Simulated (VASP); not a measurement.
Here is a VASP 6.6.1 calculation.

Contents of INCAR:

```
ALGO     = Normal         # electronic algorithm
EDIFF    = 1E-6           # SCF threshold, eV
ENCUT    = 520            # plane-wave cutoff, eV
GGA      = PE             # functional
ISIF     = 2              # what is computed and relaxed
ISMEAR   = 0              # smearing method
ISPIN    = 2              # spin polarisation
LASPH    = True           # aspherical terms in the spheres
LCHARG   = False          # write CHGCAR
LMAXMIX  = 4              # l up to which the mixer works
LORBIT   = 11             # projections on sites
LREAL    = False          # projectors in reciprocal space
LWAVE    = False          # write WAVECAR
MAGMOM   = 1.6 0.5        # initial moments
NBANDS   = 19             # bands
NELM     = 150            # most SCF steps
PREC     = Accurate       # precision mode
SIGMA    = 0.05           # smearing width, eV
```

KPOINTS

```
k-points
0
Gamma
  1 1 17
```

The input POSCAR:

```
NiO
1.0
    9.0000000000      0.0000000000      0.0000000000
    0.0000000000      9.3000000000      0.0000000000
    0.0000000000      0.0000000000      3.3391264343
Ni O
1 1
Direct
    0.5000000000      0.5000000000      0.0000000000
    0.5000000000      0.5000000000      0.5000000000
```

Potentials or basis: VASP PAW PBE potentials, release 64 (Ni, O).

Launch:

```sh
$ cat potpaw_PBE.64/Ni/POTCAR potpaw_PBE.64/O/POTCAR > POTCAR
$ mpirun -np 1 vasp_std > vasp.out
```

Q: Predict the site moments.

A: Ni +0.10; O +0.00 μB.

Q: What does it give for the net moment?

A: 0.12 μB per cell.

Time and hardware: the PBE single point behind this (2 atoms in its input) needed 90 s on one MPI rank of Intel Xeon 6975P-C (Granite Rapids). The host was shared with other jobs, which can slow a run.
